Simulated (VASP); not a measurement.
Input of a VASP 6.6.1 run:

File INCAR:

```
  PREC = Accurate
  ENCUT = 600
  EDIFF = 1E-6
  ISMEAR = 0
  SIGMA = 0.02
  LREAL = False
  LASPH = True
  NELM = 120
  ALGO = Normal
  ISIF = 2
  LWAVE = False
  LCHARG = True
  GGA = PE
  LELF = True
  LVHAR = True
  NBANDS = 13
  GGA_COMPAT = False
```

Contents of KPOINTS:

```
regular mesh
0
Gamma
  2 2 3
```

POSCAR

```
MgH2
1.0
    4.5177880000      0.0000000000      0.0000000000
    0.0000000000      4.5177880000      0.0000000000
    0.0000000000      0.0000000000      3.0132000000
Mg H
2 4
Direct
    0.0000000000      0.0000000000      0.0000000000
    0.5000000000      0.5000000000      0.5000000000
    0.3043940000      0.3043940000      0.0000000000
    0.1956060000      0.8043940000      0.5000000000
    0.6956060000      0.6956060000      0.0000000000
    0.8043940000      0.1956060000      0.5000000000
```

Potentials or basis: VASP PAW PBE potentials, release 64 (Mg, H).

Launch:

```bash
$ cat potpaw_PBE.64/Mg/POTCAR potpaw_PBE.64/H/POTCAR > POTCAR
$ mpirun -np 1 vasp_std > vasp.out
```

(1) Predict the largest force.

(2) Predict the pressure.

(3) What does it give for the band gap on the k mesh?

Answers

(1) 0.011 eV/Å.

(2) 0.1 GPa.

(3) 5.14 eV (least direct gap 5.18 eV).

Caveat: the k points lie up to 0.70 Å⁻¹ apart.

Cost: the PBE single point behind this (6 atoms in its input) needed 7.5 s (wall time) on one MPI rank of Intel Xeon 8481C. The host was shared with other jobs, which can slow a run.
